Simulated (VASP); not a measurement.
# Mg7Se (F-43m) in VASP: relaxation of cell and atoms with PBE

Aim: the relaxation of cell and atoms of Mg7Se with PBE.

Program: VASP 6.6.1. These are calculated values, not measurements. Logs are shortened: lines on timing, memory, paths and dates and some standing lists are left out, and cuts for length are marked.

**1. The cell of the first run**

The structure is cubic, space group F-43m (No. 216). Conventional cell: a = 8.840 Å, b = 8.840 Å, c = 8.840 Å, α = 90.00°, β = 90.00°, γ = 90.00°. Mg (site symmetry 3m) has 2 Mg at 1.90 to 1.93 Å within 2.5 Å. Within 4.8 Å of Mg (site symmetry -43m) lie 22 Mg at 3.67 to 4.42 Å and 4 Se at 3.83 Å. Within 2.5 Å of Mg (site symmetry -43m) lie 4 Mg at 1.90 Å. Mg (site symmetry -43m) has 4 Mg at 1.93 Å within 2.6 Å. Within 4.8 Å of Se (site symmetry -43m) lie 26 Mg at 3.66 to 4.42 Å.

The cell was generated, and may not be a known phase.

**2. Relaxation of cell and atoms, PBE**

The input, INCAR:

```
PREC = Accurate
ENCUT = 600
EDIFF = 1E-7
ISMEAR = 0
SIGMA = 0.2
LREAL = F
LASPH = T
NELM = 120
ALGO = Normal
ISIF = 3
LWAVE = F
LCHARG = F
GGA = PE
IBRION = 2
NSW = 36
EDIFFG = -0.08
GGA_COMPAT = F
NELMIN = 4
```

The input, KPOINTS:

```
regular mesh
0
Gamma
  3 3 3
```

The input, POSCAR:

```
Mg7Se
1.0
    0.0000000000      4.4199571700      4.4199571700
    4.4199571700      0.0000000000      4.4199571700
    4.4199571700      4.4199571700      0.0000000000
Mg Se
7 1
Direct
    0.8761742100      0.8761742100      0.8761742100
    0.8761742100      0.8761742100      0.3714773600
    0.8761742100      0.3714773600      0.8761742100
    0.3714773600      0.8761742100      0.8761742100
    0.5000000000      0.5000000000      0.5000000000
    0.0000000000      0.0000000000      0.0000000000
    0.7500000000      0.7500000000      0.7500000000
    0.2500000000      0.2500000000      0.2500000000
```

Potentials or basis: VASP PAW PBE potentials, release 64 (Mg, Se).

Command:

```
$ cat potpaw_PBE.64/Mg/POTCAR potpaw_PBE.64/Se/POTCAR > POTCAR
$ mpirun -np 1 vasp_std > vasp.out
```

OUTCAR:

```text
PREC = Accurate
   ENCUT = 600
   EDIFF = 1E-7
   ISMEAR = 0
   LREAL = F
   LASPH = T
   NELM = 120
   ISIF = 3
   GGA = PE
   IBRION = 2
   NSW = 36
   EDIFFG = -0.08
   NELMIN = 4

 ion  position               nearest neighbor table
   1  0.876  0.876  0.876-   6 1.90   7 1.93   4 3.10   2 3.10   3 3.10   2 3.15   3 3.15   4 3.15

   2  0.876  0.876  0.371-   6 1.90   7 1.93   4 3.10   1 3.10   3 3.10   1 3.15   3 3.15   4 3.15

   3  0.876  0.371  0.876-   6 1.90   7 1.93   4 3.10   1 3.10   2 3.10   2 3.15   1 3.15   4 3.15

   4  0.371  0.876  0.876-   6 1.90   7 1.93   3 3.10   1 3.10   2 3.10   3 3.15   1 3.15   2 3.15

   5  0.500  0.500  0.500-
   6  0.000  0.000  0.000-   2 1.90   3 1.90   4 1.90   1 1.90
   7  0.750  0.750  0.750-   1 1.93   2 1.93   3 1.93   4 1.93
   8  0.250  0.250  0.250-

  LATTYP: Found a face centered cubic cell.
 ALAT       =     8.8399143400

  Lattice vectors:

 A1 = (   0.0000000000,   4.4199571700,   4.4199571700)
 A2 = (   4.4199571700,   0.0000000000,   4.4199571700)
 A3 = (   4.4199571700,   4.4199571700,   0.0000000000)

Analysis of symmetry for initial positions (statically):
=====================================================================
 Subroutine PRICEL returns:
 Original cell was already a primitive cell.

 Routine SETGRP: Setting up the symmetry group for a
 face centered cubic supercell.

 Subroutine GETGRP returns: Found 24 space group operations
 (whereof 24 operations were pure point group operations)
 out of a pool of 48 trial point group operations.

The static configuration has the point symmetry T_d .

Analysis of symmetry for dynamics (positions and initial velocities):
=====================================================================
 Subroutine PRICEL returns:
 Original cell was already a primitive cell.

 Routine SETGRP: Setting up the symmetry group for a
 face centered cubic supercell.

 Subroutine GETGRP returns: Found 24 space group operations
 (whereof 24 operations were pure point group operations)
 out of a pool of 48 trial point group operations.

The dynamic configuration has the point symmetry T_d .

 Subroutine INISYM returns: Found 24 space group operations
 (whereof 24 operations are pure point group operations),
 and found     1 'primitive' translations

----------------------------------------------------------------------------------------

                                     Primitive cell

  volume of cell :     172.6968

  direct lattice vectors                    reciprocal lattice vectors
     0.000000000  4.419957170  4.419957170    -0.113123268  0.113123268  0.113123268
     4.419957170  0.000000000  4.419957170     0.113123268 -0.113123268  0.113123268
     4.419957170  4.419957170  0.000000000     0.113123268  0.113123268 -0.113123268

  length of vectors
     6.250763375  6.250763375  6.250763375     0.195935248  0.195935248  0.195935248

  position of ions in fractional coordinates (direct lattice)
     0.876174210  0.876174210  0.876174210
     0.876174210  0.876174210  0.371477360
     0.876174210  0.371477360  0.876174210
     0.371477360  0.876174210  0.876174210
     0.500000000  0.500000000  0.500000000
     0.000000000  0.000000000  0.000000000
     0.750000000  0.750000000  0.750000000
     0.250000000  0.250000000  0.250000000

  ion indices of the primitive-cell ions
   primitive index   ion index
                 1           1
                 2           2
                 3           3
                 4           4
                 5           5
                 6           6
                 7           7
                 8           8

----------------------------------------------------------------------------------------

 KPOINTS: regular mesh

Automatic generation of k-mesh.
 Grid dimensions read from file:
 generate k-points for:    3    3    3

 Generating k-lattice:

  Cartesian coordinates                     Fractional coordinates (reciprocal lattice)
    -0.037707756  0.037707756  0.037707756     0.333333333  0.000000000  0.000000000
     0.037707756 -0.037707756  0.037707756     0.000000000  0.333333333  0.000000000
     0.037707756  0.037707756 -0.037707756     0.000000000  0.000000000  0.333333333

  Length of vectors
     0.065311749  0.065311749  0.065311749

  Shift w.r.t. Gamma in fractional coordinates (k-lattice)
     0.000000000  0.000000000  0.000000000

 Subroutine IBZKPT returns following result:
 ===========================================

 Found      4 irreducible k-points:

 Following reciprocal coordinates:
            Coordinates               Weight
  0.000000  0.000000  0.000000      1.000000
  0.333333  0.000000  0.000000      8.000000
  0.333333  0.333333  0.000000      6.000000
 -0.333333  0.333333  0.000000     12.000000
   k-points           NKPTS =      4   k-points in BZ     NKDIM =      4   number of bands    NBANDS=     15
   number of dos      NEDOS =    301   number of ions     NIONS =      8
   total plane-waves  NPLWV = 125000
   dimension x,y,z NGX =    50 NGY =   50 NGZ =   50
   dimension x,y,z NGXF=   100 NGYF=  100 NGZF=  100
   ions per type =               7   1
   NGX,Y,Z   is equivalent  to a cutoff of  13.30, 13.30, 13.30 a.u.
   NGXF,Y,Z  is equivalent  to a cutoff of  26.60, 26.60, 26.60 a.u.
 SYSTEM =  unknown system
   PREC   = accura    normal or accurate (medium, high low for compatibility)
   ISTART =      0    job   : 0-new  1-cont  2-samecut
   ICHARG =      2    charge: 1-file 2-atom 10-const
   ISPIN  =      1    spin polarized calculation?
   LNONCOLLINEAR =      F non collinear calculations
   LSORBIT =      F    spin-orbit coupling
   LASPH  =      T    aspherical Exc in radial PAW
   ENCUT  =  600.0 eV  44.10 Ry    6.64 a.u.  12.48 12.48 12.48*2*pi/ulx,y,z
   NELM   =    120;   NELMIN=  4; NELMDL= -5     # of ELM steps
   EDIFF  = 0.1E-06   stopping-criterion for ELM
   LREAL  =      F    real-space projection
   EDIFFG = -.8E-01   stopping-criterion for IOM
   NSW    =     36    number of steps for IOM
   IBRION =      2    ionic relax: 0-MD 1-quasi-New 2-CG
   NFREE  =      1    steps in history (QN), initial steepest desc. (CG)
   ISIF   =      3    stress and relaxation
   ISYM   =      2    0-nonsym 1-usesym 2-fastsym
   POTIM  = 0.5000    time-step for ionic-motion
   TEBEG  =    0.0;   TEEND  =   0.0 temperature during run
   PSTRESS=    0.0 pullay stress
   NELECT =      20.0000    total number of electrons
   NUPDOWN=      -1.0000    fix difference up-down
   EMIN   =  10.00;   EMAX   =-10.00  energy-range for DOS
   EFERMI =   0.00;   METHOD = LEGACY
   ISMEAR =     0;   SIGMA  =   0.20  broadening in eV -4-tet -1-fermi 0-gaus
   EFERMI_NEDOS =   21; number of points for ismear=-14 and -15
   IALGO  =     38    algorithm
   IMIX   =      4    mixing-type and parameters
     AMIX     =   0.40;   BMIX     =  1.00
     AMIX_MAG =   1.60;   BMIX_MAG =  1.00
  volume/ion in A,a.u.               =      21.59       145.68
  Fermi-wavevector in a.u.,A,eV,Ry     =   0.797977  1.507957  8.663734  0.636766
  Thomas-Fermi vector in A             =   1.904798
   LORBIT       =      0    0 simple, 1 ext, 2 COOP (PROOUT), +10 PAW based schemes
   GGA     = PE    functional components
   LHFCALC =     F    Hartree Fock is set to
   AEXX    =    0.0000 exact exchange contribution
   IVDW    =     0    specifies the selected vdW correction
   LEPSILON=     F    determine dielectric tensor
   LRPA    =     F    only Hartree local field effects (RPA)
 conjugate gradient relaxation of ions
 non-spin polarized calculation
 Gauss-broadening in eV      SIGMA  =   0.20
  energy-cutoff  :      600.00
  volume of cell :      172.70
 maximum number of plane-waves:      5784
 NGX is ok and might be reduce to    50

--------------------------------------- Ionic step        1  -------------------------------------------

 number of electron      19.9999999 magnetization

 Free energy of the ion-electron system (eV)
  ---------------------------------------------------
  ext. energy  EPLUGINS =         0.00000000
  ---------------------------------------------------
  free energy    TOTEN  =        11.88391818 eV

  energy without entropy =       12.00451634  energy(sigma->0) =       11.94421726

 E-fermi :   2.8499     XC(G=0):  -8.6726

 val. band max:        2.8264659766   @ k =   0.0000   0.0000   0.0000
 cond. band min:       2.9534411052   @ k =  -0.3333   0.3333   0.0000
 fundamental gap:      0.1269751286
 Fermi energy:         2.8499463146

 k-point     1 :       0.0000    0.0000    0.0000
  band No.  band energies     occupation
      1      -9.0165      2.00000
      2      -3.8597      2.00000
      3      -0.2245      2.00000
      4       0.3633      2.00000
      5       0.3633      2.00000
      6       0.3633      2.00000
      7       1.2880      2.00000
      8       1.2880      2.00000
      9       1.2880      2.00000
     10       2.2441      1.99998
     11       2.2441      1.99998
     12       2.2441      1.99998
     13       2.8265      1.13187
     14       3.5584      0.00000
     15       3.5584      0.00000
[... 343 lines left out ...]
  energy  without entropy=       -4.4068585795  energy(sigma->0) =       -4.52672113

--------------------------------------- Ionic step        8  -------------------------------------------

 number of electron      19.9999994 magnetization

 Free energy of the ion-electron system (eV)
  ---------------------------------------------------
  ext. energy  EPLUGINS =         0.00000000
  ---------------------------------------------------
  free energy    TOTEN  =        -4.70931267 eV

  energy without entropy =       -4.46585195  energy(sigma->0) =       -4.58758231

 E-fermi :  -1.7533     XC(G=0):  -4.8915

 val. band max:       -1.7556718035   @ k =  -0.3333   0.3333   0.0000
 cond. band min:      -1.7432173092   @ k =   0.3333   0.3333   0.0000
 fundamental gap:      0.0124544943
 Fermi energy:        -1.7532697931

 k-point     1 :       0.0000    0.0000    0.0000
  band No.  band energies     occupation
      1     -12.2585      2.00000
      2      -5.7476      2.00000
      3      -4.4081      2.00000
      4      -3.4624      2.00000
      5      -3.4624      2.00000
      6      -3.4624      2.00000
      7      -2.6520      2.00000
      8      -1.9894      1.90507
      9      -1.9894      1.90507
     10      -1.9894      1.90507
     11      -1.5278      0.11094
     12      -1.5278      0.11094
     13      -1.5278      0.11094
     14      -0.1319      0.00000
     15      -0.1319      0.00000
[... 87 lines left out ...]
  FREE ENERGIE OF THE ION-ELECTRON SYSTEM (eV)
  ---------------------------------------------------
  free  energy   TOTEN  =        -4.7093126748 eV

  energy  without entropy=       -4.4658519538  energy(sigma->0) =       -4.58758231

 reached required accuracy - stopping structural energy minimisation
```

Run time: 7.5 min. Hardware: 1 thread of Intel Xeon 8481C, shared host; peak memory 0.35 GiB.

Results:

```
Free energy                           : -4.7093 eV
Relaxed volume                        : 73.48 Å³/atom
Relaxed cell                          : a = 9.403 Å, b = 9.403 Å, c = 9.403 Å, α = 60.00°, β = 60.00°, γ = 60.00°
Space group after relaxing (to 0.1 Å) : F-43m (No. 216)
Energy gained by relaxing             : 2074.2 meV/atom
Ionic steps                           : 8
Pressure after relaxing               : -0.1 GPa
Largest force after relaxing          : 0.038 eV/Å
Band gap on the k mesh                : 0.10 eV
```

Forces in eV/Å, atoms in the order of the input:
```
Mg   0.022  0.022  0.022
Mg  -0.022 -0.022  0.022
Mg  -0.022  0.022 -0.022
Mg   0.022 -0.022 -0.022
Mg   0.000  0.000  0.000
Mg   0.000  0.000  0.000
Mg   0.000  0.000  0.000
Se   0.000  0.000  0.000
```

Step by step:
```tsv
step	energy change (eV)	largest force (eV/Å)	pressure (GPa)	volume (Å³)
1	0.0000	1.0105	33.89	172.70
2	-13.6188	0.5069	6.01	313.81
3	-15.6158	0.6080	2.29	398.84
4	-16.4575	0.4609	-0.11	612.35
5	-16.4744	0.4847	-0.02	590.13
6	-16.4783	0.4985	0.04	577.18
7	-16.5305	0.3675	0.00	580.05
8	-16.5932	0.0378	-0.07	587.80
```

Final structure:
```cif
data_structure
_symmetry_space_group_name_H-M 'P 1'
_symmetry_Int_Tables_number 1
_cell_length_a 9.4026
_cell_length_b 9.4026
_cell_length_c 9.4026
_cell_angle_alpha 60.000
_cell_angle_beta 60.000
_cell_angle_gamma 60.000
_cell_volume 587.80
loop_
_atom_site_label
_atom_site_type_symbol
_atom_site_fract_x
_atom_site_fract_y
_atom_site_fract_z
_atom_site_occupancy
Mg1 Mg 0.87466 0.87466 0.87466 1
Mg2 Mg 0.87466 0.87466 0.37601 1
Mg3 Mg 0.87466 0.37601 0.87466 1
Mg4 Mg 0.37601 0.87466 0.87466 1
Mg5 Mg 0.50000 0.50000 0.50000 1
Mg6 Mg 0.00000 0.00000 0.00000 1
Mg7 Mg 0.75000 0.75000 0.75000 1
Se1 Se 0.25000 0.25000 0.25000 1
```

Levels at points of the mesh, in eV from the valence-band top:
```tsv
k point	band 8	band 9	band 10	band 11	band 12	band 13
(0.00, 0.00, 0.00)	-0.13	-0.13	-0.13	0.33	0.33	0.33
```

Caveat: the volume moved by over 15 % at a fixed basis, so the end points are rough; an odd mesh through Γ misses points on the zone boundary, where band edges can lie; the relaxation stopped at a loose force limit of 0.08 eV/Å, so its end isn't a converged minimum.

The gap in the log of VASP goes by the Fermi energy; the results here count the filled bands.